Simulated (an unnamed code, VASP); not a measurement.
# CuI3 in VASP and in the unnamed code

```
CELL_PARAMETERS angstrom
6.32161 0.00000 0.00000
0.00000 6.32161 0.00000
0.00000 0.00000 6.32161
ATOMIC_POSITIONS crystal
Cu 0.00000 0.00000 0.00000
Cu 0.50000 0.50000 0.50000
I 0.25000 0.00000 0.50000
I 0.50000 0.75000 0.00000
I 0.75000 0.00000 0.50000
I 0.50000 0.25000 0.00000
I 0.00000 0.50000 0.75000
I 0.00000 0.50000 0.25000
```

Change from the starting cell: species swapped into the Mo3Os type (Pm-3n, No. 223).

Alike in both runs: functional PBE; k mesh 2 × 2 × 2; occupations gaussian, width 0.15 eV; collinear spin.

The unnamed code relaxed the structure, and its values are those at the end. VASP's run is a single point on that final structure, the one shown.

|  | VASP | unnamed code |
| --- | --- | --- |
| version | VASP 6.6.1 | unnamed code |
| potentials or method | VASP PAW PBE potentials, release 64 (Cu, I) | scalar-relativistic, plane waves, PAW |
| plane-wave cutoff (eV) | 520 | 420 |
| valence electrons in the cell | 64 | 140 |

|  | VASP | unnamed code | unnamed code less VASP |
| --- | --- | --- | --- |
| gap on the k mesh at the Fermi level (eV) | none | none | - |
| pressure (GPa) | -0.6 | -0.5 | +0.07 |
| net moment per atom (μB) | 0.00 | 0.00 | 0.000 |

A gap of «none» marks a metal or a gap that the smearing closes. With one functional, cell and mesh, what is left measures potentials, basis and numerics. VASP's potentials hold 64 valence electrons a cell and the unnamed code's 140, so a difference there can come from the potentials and not from the codes. The unnamed code's warnings: seeded moment not kept.

The k mesh is coarse, so the values compare programs but aren't converged. Spin-orbit coupling is off throughout.

Time and hardware:

- unnamed code: 94 s of wall time on 1 thread of an AMD EPYC (Zen 3), started by `dft run input.yaml --threads 1 --pin off --max-ram 2560MiB --backend cpu --events-out ev --progress --plain --runs-dir out`.

Each time is that of a single run on a shared host, so it is rough. The unnamed code's time covers its whole relaxation, of 3 steps. The unnamed code was a development build.
